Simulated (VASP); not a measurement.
# Ti3N in VASP: further runs

Ti3N is run at these levels: PBE; tasks: single point.

Program: VASP 6.6.1. These are calculated values, not measurements. Logs are shortened: lines on timing, memory, paths and dates and some standing lists are left out, and cuts for length are marked.

## (1) The cell of the first run

The cell holds a slab with vacuum, 8 atoms: a = 4.604 Å, b = 4.604 Å, c = 21.097 Å, α = 90.00°, β = 90.00°, γ = 120.00°.

## (2) Single point, PBE

Contents of INCAR:

```
SYSTEM = Ti3N
PREC = Accurate ; ENCUT = 520
EDIFF = 1E-6 ; ISMEAR = 0
SIGMA = 0.1 ; LREAL = .FALSE.
LASPH = .TRUE. ; NELM = 120
ALGO = Normal ; ISIF = 2
LWAVE = .FALSE. ; LCHARG = .TRUE.
LDIPOL = .TRUE. ; IDIPOL = 3
DIPOL = 0.5 0.5 0.349 ; GGA = PE
LELF = .TRUE. ; LVHAR = .TRUE.
LVACPOTAV = .TRUE. ; NBANDS = 51
GGA_COMPAT = .FALSE. ; NELMDL = -8
```

Contents of KPOINTS:

```
Automatic mesh
0
G
  6 6 1
  0 0 0
```

Contents of POSCAR:

```
Ti3N
1.0
    4.6037402192      0.0000000000      0.0000000000
   -2.3018701096      3.9869559822      0.0000000000
    0.0000000000      0.0000000000     21.0968207719
Ti N
6 2
Direct
    0.6666666667      0.3333333333      0.1896020279
    0.3333333333      0.6666666667      0.2341459213
    0.0000000000      0.0000000000      0.2786898148
    0.6666666667      0.3333333333      0.3178259098
    0.3333333333      0.6666666667      0.3523863691
    0.0000000000      0.0000000000      0.4027536122
    0.0000000000      0.6666666667      0.4833919551
    0.0000000000      0.6666666667      0.5368059716
```

Potentials or basis: VASP PAW PBE potentials, release 64 (Ti_sv, N).

The run is started by

```bash
> cat potpaw_PBE.64/Ti_sv/POTCAR potpaw_PBE.64/N/POTCAR > POTCAR
> mpirun -np 1 vasp_std > vasp.out
```

OUTCAR:

```text
SYSTEM = Ti3N
   PREC = Accurate
   ENCUT = 520
   EDIFF = 1E-6
   ISMEAR = 0
   LREAL = .FALSE.
   LASPH = .TRUE.
   NELM = 120
   ISIF = 2
   GGA = PE
   NELMDL = -8

 ion  position               nearest neighbor table
   1  0.667  0.333  0.190-   4 2.71   2 2.82   2 2.82   2 2.82
   2  0.333  0.667  0.234-   5 2.49   1 2.82   1 2.82   3 2.82   1 2.82   3 2.82   3 2.82
   3  0.000  0.000  0.279-   6 2.62   4 2.78   4 2.78   4 2.78   2 2.82   2 2.82   2 2.82
   4  0.667  0.333  0.318-   1 2.71   5 2.76   5 2.76   5 2.76   3 2.78   3 2.78   3 2.78
   5  0.333  0.667  0.352-   2 2.49   4 2.76   4 2.76   4 2.76   6 2.86   6 2.86   6 2.86
   6  0.000  0.000  0.403-   7 2.29   3 2.62   5 2.86   5 2.86   5 2.86
   7  0.000  0.667  0.483-   8 1.13   6 2.29
   8  0.000  0.667  0.537-   7 1.13

  LATTYP: Found a hexagonal cell.
 ALAT       =     4.6037402192
 C/A-ratio  =     4.5825393631

  Lattice vectors:

 A1 = (   4.6037402192,   0.0000000000,   0.0000000000)
 A2 = (  -2.3018701096,   3.9869559822,   0.0000000000)
 A3 = (   0.0000000000,   0.0000000000,  21.0968207719)

Analysis of symmetry for initial positions (statically):
=====================================================================
 Subroutine PRICEL returns:
 Original cell was already a primitive cell.

 Routine SETGRP: Setting up the symmetry group for a
 hexagonal supercell.

 Subroutine GETGRP returns: Found  1 space group operations
 (whereof  1 operations were pure point group operations)
 out of a pool of 24 trial point group operations.

The static configuration has the point symmetry C_1 .

Analysis of symmetry for dynamics (positions and initial velocities):
=====================================================================
 Subroutine PRICEL returns:
 Original cell was already a primitive cell.

 Routine SETGRP: Setting up the symmetry group for a
 hexagonal supercell.

 Subroutine GETGRP returns: Found  1 space group operations
 (whereof  1 operations were pure point group operations)
 out of a pool of 24 trial point group operations.

The dynamic configuration has the point symmetry C_1 .

 Subroutine INISYM returns: Found  1 space group operations
 (whereof  1 operations are pure point group operations),
 and found     1 'primitive' translations

----------------------------------------------------------------------------------------

                                     Primitive cell

  volume of cell :     387.2302

  direct lattice vectors                    reciprocal lattice vectors
     4.603740219  0.000000000  0.000000000     0.217214689  0.125408959  0.000000000
    -2.301870110  3.986955982  0.000000000     0.000000000  0.250817918  0.000000000
     0.000000000  0.000000000 21.096820772     0.000000000  0.000000000  0.047400507

  length of vectors
     4.603740219  4.603740219 21.096820772     0.250817918  0.250817918  0.047400507

  position of ions in fractional coordinates (direct lattice)
     0.666666667  0.333333333  0.189602028
     0.333333333  0.666666667  0.234145921
     0.000000000  0.000000000  0.278689815
     0.666666667  0.333333333  0.317825910
     0.333333333  0.666666667  0.352386369
     0.000000000  0.000000000  0.402753612
     0.000000000  0.666666667  0.483391955
     0.000000000  0.666666667  0.536805972

  ion indices of the primitive-cell ions
   primitive index   ion index
                 1           1
                 2           2
                 3           3
                 4           4
                 5           5
                 6           6
                 7           7
                 8           8

----------------------------------------------------------------------------------------

 KPOINTS: Automatic mesh

Automatic generation of k-mesh.
 Grid dimensions read from file:
 generate k-points for:    6    6    1

 Generating k-lattice:

  Cartesian coordinates                     Fractional coordinates (reciprocal lattice)
     0.036202448  0.020901493  0.000000000     0.166666667  0.000000000  0.000000000
     0.000000000  0.041802986  0.000000000     0.000000000  0.166666667  0.000000000
     0.000000000  0.000000000  0.047400507     0.000000000  0.000000000  1.000000000

  Length of vectors
     0.041802986  0.041802986  0.047400507

  Shift w.r.t. Gamma in fractional coordinates (k-lattice)
     0.000000000  0.000000000  0.000000000

 Subroutine IBZKPT returns following result:
 ===========================================

 Found     20 irreducible k-points:

 Following reciprocal coordinates:
            Coordinates               Weight
  0.000000  0.000000  0.000000      1.000000
  0.166667  0.000000  0.000000      2.000000
  0.000000  0.166667  0.000000      2.000000
 -0.166667  0.166667  0.000000      2.000000
  0.333333  0.000000  0.000000      2.000000
  0.000000  0.333333  0.000000      2.000000
[... 12 lines left out ...]
  0.500000 -0.166667  0.000000      2.000000
  0.333333  0.333333  0.000000      2.000000
   k-points           NKPTS =     20   k-points in BZ     NKDIM =     20   number of bands    NBANDS=     51
   number of dos      NEDOS =    301   number of ions     NIONS =      8
   total plane-waves  NPLWV = 207360
   dimension x,y,z NGX =    36 NGY =   36 NGZ =  160
   dimension x,y,z NGXF=    72 NGYF=   72 NGZF=  320
   ions per type =               6   2
   NGX,Y,Z   is equivalent  to a cutoff of  13.00, 13.00, 12.61 a.u.
   NGXF,Y,Z  is equivalent  to a cutoff of  26.00, 26.00, 25.22 a.u.
 SYSTEM =  Ti3N
   PREC   = accura    normal or accurate (medium, high low for compatibility)
   ISTART =      0    job   : 0-new  1-cont  2-samecut
   ICHARG =      2    charge: 1-file 2-atom 10-const
   ISPIN  =      1    spin polarized calculation?
   LNONCOLLINEAR =      F non collinear calculations
   LSORBIT =      F    spin-orbit coupling
   LASPH  =      T    aspherical Exc in radial PAW
   ENCUT  =  520.0 eV  38.22 Ry    6.18 a.u.   8.56  8.56 39.23*2*pi/ulx,y,z
   NELM   =    120;   NELMIN=  2; NELMDL= -8     # of ELM steps
   EDIFF  = 0.1E-05   stopping-criterion for ELM
   LREAL  =      F    real-space projection
[... 7 lines left out ...]
   TEBEG  =    0.0;   TEEND  =   0.0 temperature during run
   PSTRESS=    0.0 pullay stress
   NELECT =      82.0000    total number of electrons
   NUPDOWN=      -1.0000    fix difference up-down
   EMIN   =  10.00;   EMAX   =-10.00  energy-range for DOS
   EFERMI =   0.00;   METHOD = LEGACY
   ISMEAR =     0;   SIGMA  =   0.10  broadening in eV -4-tet -1-fermi 0-gaus
   EFERMI_NEDOS =   21; number of points for ismear=-14 and -15
   IALGO  =     38    algorithm
   IMIX   =      4    mixing-type and parameters
     AMIX     =   0.40;   BMIX     =  1.00
     AMIX_MAG =   1.60;   BMIX_MAG =  1.00
  volume/ion in A,a.u.               =      48.40       326.64
  Fermi-wavevector in a.u.,A,eV,Ry     =   0.975790  1.843976 12.955006  0.952166
  Thomas-Fermi vector in A             =   2.106357
   LORBIT       =      0    0 simple, 1 ext, 2 COOP (PROOUT), +10 PAW based schemes
   GGA     = PE    functional components
   LHFCALC =     F    Hartree Fock is set to
   AEXX    =    0.0000 exact exchange contribution
   IVDW    =     0    specifies the selected vdW correction
   LEPSILON=     F    determine dielectric tensor
   LRPA    =     F    only Hartree local field effects (RPA)
 non-spin polarized calculation
 Gauss-broadening in eV      SIGMA  =   0.10
  energy-cutoff  :      520.00
  volume of cell :      387.23
 maximum number of plane-waves:     10471
 NGX is ok and might be reduce to    36
   NGX = 17   NGY = 17   NGZ = 79

 dipolmoment           0.000000      0.000000     -0.004315 electrons x Angstroem

 number of electron      81.9999974 magnetization

 dipolmoment           0.000000      0.000000      0.091712 electrons x Angstroem

 Free energy of the ion-electron system (eV)
  ---------------------------------------------------
  ext. energy  EPLUGINS =         0.00000000
  ---------------------------------------------------
  free energy    TOTEN  =       -58.60672781 eV

  energy without entropy =      -58.53638183  energy(sigma->0) =      -58.57155482

 E-fermi :  -0.1002     XC(G=0):  -4.6802

 val. band max:       -0.1284629585   @ k =  -0.3333   0.5000   0.0000
 cond. band min:      -0.0939723204   @ k =   0.0000   0.0000   0.0000
 fundamental gap:      0.0344906381
 Fermi energy:        -0.1001632453

 k-point     1 :       0.0000    0.0000    0.0000
  band No.  band energies     occupation
      1     -57.1783      2.00000
      2     -57.0482      2.00000
      3     -56.5828      2.00000
      4     -56.4649      2.00000
      5     -56.4168      2.00000
      6     -56.3216      2.00000
[... 43 lines left out ...]
     50       1.2713      0.00000
     51       1.6997      0.00000

 k-point     2 :       0.1667    0.0000    0.0000
  band No.  band energies     occupation
      1     -57.1777      2.00000
      2     -57.0476      2.00000
      3     -56.5733      2.00000
      4     -56.4682      2.00000
      5     -56.4216      2.00000
      6     -56.3245      2.00000
[... 43 lines left out ...]
     50       1.3880      0.00000
     51       1.6688      0.00000

 k-point     3 :       0.0000    0.1667    0.0000
  band No.  band energies     occupation
      1     -57.1777      2.00000
      2     -57.0476      2.00000
      3     -56.5733      2.00000
      4     -56.4682      2.00000
      5     -56.4216      2.00000
      6     -56.3245      2.00000
[... 43 lines left out ...]
     50       1.3106      0.00000
     51       1.6501      0.00000
[... 811 lines left out ...]
 k-point    19 :       0.5000   -0.1667    0.0000
  band No.  band energies     occupation
      1     -57.1761      2.00000
      2     -57.0459      2.00000
      3     -56.5313      2.00000
      4     -56.4876      2.00000
      5     -56.4403      2.00000
      6     -56.3326      2.00000
[... 43 lines left out ...]
     50       1.1855      0.00000
     51       1.6009      0.00000

 k-point    20 :       0.3333    0.3333    0.0000
  band No.  band energies     occupation
      1     -57.1758      2.00000
      2     -57.0456      2.00000
      3     -56.5195      2.00000
      4     -56.4926      2.00000
      5     -56.4466      2.00000
      6     -56.3337      2.00000
[... 43 lines left out ...]
     50       1.1956      0.00000
     51       1.3082      0.00000

------------------------ aborting loop because EDIFF is reached ----------------------------------------

  FORCE on cell =-STRESS in cart. coord.  units (eV):
  Direction    XX          YY          ZZ          XY          YZ          ZX
  --------------------------------------------------------------------------------------
  -------------------------------------------------------------------------------------
  Total       -3.7851394     -3.7639460      0.9913927      0.4221653      0.4542556      0.0548756
  in kB      -15.6611337    -15.5734453      4.1019186      1.7467224      1.8794968      0.2270495
  external PRESSURE =      -9.0442201 kB  Pullay stress =       0.0000000 kB

 VOLUME and BASIS-vectors are now :
 -----------------------------------------------------------------------------
  energy-cutoff  :      520.00
  volume of cell :      387.23
      direct lattice vectors                 reciprocal lattice vectors
     4.603740219  0.000000000  0.000000000     0.217214689  0.125408959  0.000000000
    -2.301870110  3.986955982  0.000000000     0.000000000  0.250817918  0.000000000
     0.000000000  0.000000000 21.096820772     0.000000000  0.000000000  0.047400507

 POSITION                                       TOTAL-FORCE (eV/Angst)
 -----------------------------------------------------------------------------------
      2.30187      1.32899      4.00000        -0.014725     -0.035378      0.090620
     -0.00000      2.65797      4.93973         0.052831     -0.004680      0.522204
      0.00000      0.00000      5.87947        -0.024867      0.060636     -0.590710
      2.30187      1.32899      6.70512        -0.091406      0.001207     -0.212068
     -0.00000      2.65797      7.43423        -0.062086      0.175664      0.013426
      0.00000      0.00000      8.49682         0.385215     -0.900700      0.174143
     -1.53458      2.65797     10.19803        -0.510193      1.209865     -1.268912
     -1.53458      2.65797     11.32490         0.265230     -0.506614      1.271297
 -----------------------------------------------------------------------------------
    total drift:                               -0.000028      0.000104     -0.003891

  FREE ENERGIE OF THE ION-ELECTRON SYSTEM (eV)
  ---------------------------------------------------
  free  energy   TOTEN  =       -58.6067278083 eV

  energy  without entropy=      -58.5363818251  energy(sigma->0) =      -58.57155482

 vacuum level on the upper side and lower side of the slab         4.247         3.343
```

Wall time 14 min (1 thread of Oxide Virtual Turin-like, shared host); peak memory 0.6 GiB.

What came out:

| Quantity | Value |
| --- | --- |
| Free energy | -58.6067 eV |
| Largest force | 1.826 eV/Å |
| Band gap on the k mesh | zero (bands 41 and 42 overlap by 0.26 eV) |

Forces on the atoms (eV/Å):
```
Ti  -0.015 -0.035  0.091
Ti   0.053 -0.005  0.522
Ti  -0.025  0.061 -0.591
Ti  -0.091  0.001 -0.212
Ti  -0.062  0.176  0.013
Ti   0.385 -0.901  0.174
N   -0.510  1.210 -1.269
N    0.265 -0.507  1.271
```

Caveat: the standard files for N, O and F lose accuracy on very short bonds.

## (3) Single point, PBE

Contents of INCAR:

```
SYSTEM = Ti3N
  ALGO = Normal
  DIPOL = 0.5 0.5 0.354
  EDIFF = 1E-6
  ENCUT = 520
  GGA = PE
  GGA_COMPAT = .FALSE.
  IDIPOL = 3
  ISIF = 2
  ISMEAR = 0
  LASPH = .TRUE.
  LCHARG = .FALSE.
  LDIPOL = .TRUE.
  LREAL = .FALSE.
  LWAVE = .FALSE.
  NBANDS = 51
  NELM = 120
  NELMDL = -8
  PREC = Accurate
  SIGMA = 0.1
```

Contents of KPOINTS:

```
k-points
0
G
  6 6 1
  0 0 0
```

Changes to POSCAR since step 2:

```diff
@@ -14,3 +14,3 @@
     0.0000000000      0.0000000000      0.4027536122
-    0.0000000000      0.6666666667      0.4833919551
-    0.0000000000      0.6666666667      0.5368059716
+    0.0000000000      0.8888888889      0.5015840593
+    0.0000000000      0.8888888889      0.5546586448
```

Potentials or basis: VASP PAW PBE potentials, release 64 (Ti_sv, N).

The run is started by

```bash
> cat potpaw_PBE.64/Ti_sv/POTCAR potpaw_PBE.64/N/POTCAR > POTCAR
> mpirun -np 1 vasp_std > vasp.out
```

Wall time 21 min (1 thread of Oxide Virtual Turin-like, shared host); peak memory 0.61 GiB.

It converged, with:

```
Free energy            : -58.9947 eV
Largest force          : 1.403 eV/Å
Band gap on the k mesh : zero (bands 41 and 42 overlap by 0.31 eV)
```

Forces on the atoms (eV/Å):
```
Ti  -0.025  0.026  0.077
Ti   0.005  0.007  0.447
Ti   0.067 -0.085 -0.793
Ti  -0.015  0.003 -0.110
Ti  -0.097  0.182  0.059
Ti   0.090 -0.226  0.314
N   -0.088  0.214 -1.383
N    0.063 -0.121  1.390
```

Levels at points of the mesh, in eV from the Fermi level:
| k point | band 39 | band 40 | band 41 | band 42 | band 43 | band 44 |
| --- | --- | --- | --- | --- | --- | --- |
| (0.00, 0.00, 0.00) | -0.46 | -0.16 | -0.15 | -0.14 | 0.03 | 0.05 |
| (0.50, 0.00, 0.00) | -0.37 | -0.27 | -0.14 | 0.02 | 0.05 | 0.41 |
| (0.00, 0.50, 0.00) | -0.29 | -0.25 | -0.16 | 0.02 | 0.04 | 0.40 |
| (0.50, 0.50, 0.00) | -0.38 | -0.25 | -0.09 | 0.04 | 0.08 | 0.41 |

Caveat: the standard files for N, O and F lose accuracy on very short bonds.

## (4) Single point, PBE

Contents of INCAR:

```
SYSTEM = Ti3N
  PREC = Accurate
  ENCUT = 520
  EDIFF = 1E-6
  ISMEAR = 0
  SIGMA = 0.1
  LREAL = .False.
  LASPH = .True.
  NELM = 120
  ALGO = Normal
  ISIF = 2
  LWAVE = .False.
  LCHARG = .False.
  LDIPOL = .True.
  IDIPOL = 3
  DIPOL = 0.5 0.5 0.340
  GGA = PE
  NBANDS = 51
  GGA_COMPAT = .False.
  NELMDL = -8
```

Contents of KPOINTS:

```
Automatic mesh
0
Gamma
  6 6 1
  0 0 0
```

Changes to POSCAR since step 3:

```diff
@@ -14,3 +14,3 @@
     0.0000000000      0.0000000000      0.4027536122
-    0.0000000000      0.8888888889      0.5015840593
-    0.0000000000      0.8888888889      0.5546586448
+    0.2222222222      0.6666666667      0.4448801796
+    0.2222222222      0.6666666667      0.5001109190
```

Potentials or basis: VASP PAW PBE potentials, release 64 (Ti_sv, N).

The run is started by

```bash
> cat potpaw_PBE.64/Ti_sv/POTCAR potpaw_PBE.64/N/POTCAR > POTCAR
> mpirun -np 1 vasp_std > vasp.out
```

OUTCAR:

```text
SYSTEM = Ti3N
   PREC = Accurate
   ENCUT = 520
   EDIFF = 1E-6
   ISMEAR = 0
   LREAL = .False.
   LASPH = .True.
   NELM = 120
   ISIF = 2
   GGA = PE
   NELMDL = -8

 ion  position               nearest neighbor table
   1  0.667  0.333  0.190-   4 2.71   2 2.82   2 2.82   2 2.82
   2  0.333  0.667  0.234-   5 2.49   1 2.82   1 2.82   3 2.82   1 2.82   3 2.82   3 2.82
   3  0.000  0.000  0.279-   6 2.62   4 2.78   4 2.78   4 2.78   2 2.82   2 2.82   2 2.82
   4  0.667  0.333  0.318-   1 2.71   5 2.76   5 2.76   5 2.76   3 2.78   3 2.78   3 2.78
[... 1297 lines left out ...]
  Total       -3.4180531     -3.8162873      1.5119312      0.3897894      0.0072455     -0.1756154
  in kB      -14.1423028    -15.7900093      6.2556632      1.6127658      0.0299786     -0.7266142
  external PRESSURE =      -7.8922163 kB  Pullay stress =       0.0000000 kB

 VOLUME and BASIS-vectors are now :
 -----------------------------------------------------------------------------
  energy-cutoff  :      520.00
  volume of cell :      387.23
      direct lattice vectors                 reciprocal lattice vectors
     4.603740219  0.000000000  0.000000000     0.217214689  0.125408959  0.000000000
    -2.301870110  3.986955982  0.000000000     0.000000000  0.250817918  0.000000000
     0.000000000  0.000000000 21.096820772     0.000000000  0.000000000  0.047400507

 POSITION                                       TOTAL-FORCE (eV/Angst)
 -----------------------------------------------------------------------------------
      2.30187      1.32899      4.00000         0.041769     -0.004480      0.080626
     -0.00000      2.65797      4.93973        -0.084720     -0.006494      0.205386
      0.00000      0.00000      5.87947        -0.087896      0.001654     -0.647081
      2.30187      1.32899      6.70512        -0.026286      0.086198     -0.370551
     -0.00000      2.65797      7.43423        -0.138432     -0.074174      0.535508
      0.00000      0.00000      8.49682         0.357882      0.014920      0.163283
     -0.51153      2.65797      9.38556         0.502568     -0.068741     -0.711151
     -0.51153      2.65797     10.55075        -0.564885      0.051118      0.743980
 -----------------------------------------------------------------------------------
    total drift:                               -0.000002      0.000008     -0.000717

  FREE ENERGIE OF THE ION-ELECTRON SYSTEM (eV)
  ---------------------------------------------------
  free  energy   TOTEN  =       -59.2252506531 eV

  energy  without entropy=      -59.1522409943  energy(sigma->0) =      -59.18874582

 vacuum level on the upper side and lower side of the slab         4.500         2.898
```

Run time: 25 min. Hardware: 1 thread of Oxide Virtual Turin-like, shared host; peak memory 0.63 GiB.

Results:

```yaml
Free_energy: -59.2253 eV
Largest_force: 0.936 eV/Å
Band_gap_on_the_k_mesh: zero (bands 41 and 42 overlap by 0.08 eV)
```

Forces in eV/Å, atoms in the order of the input:
```
Ti   0.042 -0.004  0.081
Ti  -0.085 -0.006  0.205
Ti  -0.088  0.002 -0.647
Ti  -0.026  0.086 -0.371
Ti  -0.138 -0.074  0.536
Ti   0.358  0.015  0.163
N    0.503 -0.069 -0.711
N   -0.565  0.051  0.744
```

Caveat: the standard files for N, O and F lose accuracy on very short bonds.

## (5) The runs side by side

| cell | gap on the mesh (eV) | largest force (eV/Å) |
| --- | --- | --- |
| as given, atomic positions A | none | 1.83 |
| as given, atomic positions B | none | 1.40 |
| as given, atomic positions C | none | 0.94 |

Alike in all rows: task single point; level PBE; potentials or basis VASP PAW PBE potentials, release 64 (Ti_sv, N); no spin polarisation; k mesh 6 × 6 × 1; cutoff (eV) 520; smearing gaussian 0.1 eV.

Caveats: the standard files for N, O and F lose accuracy on very short bonds.

Absolute energies hang on the potentials; compare differences alone.

The gap in the log of VASP goes by the Fermi energy; the results here count the filled bands.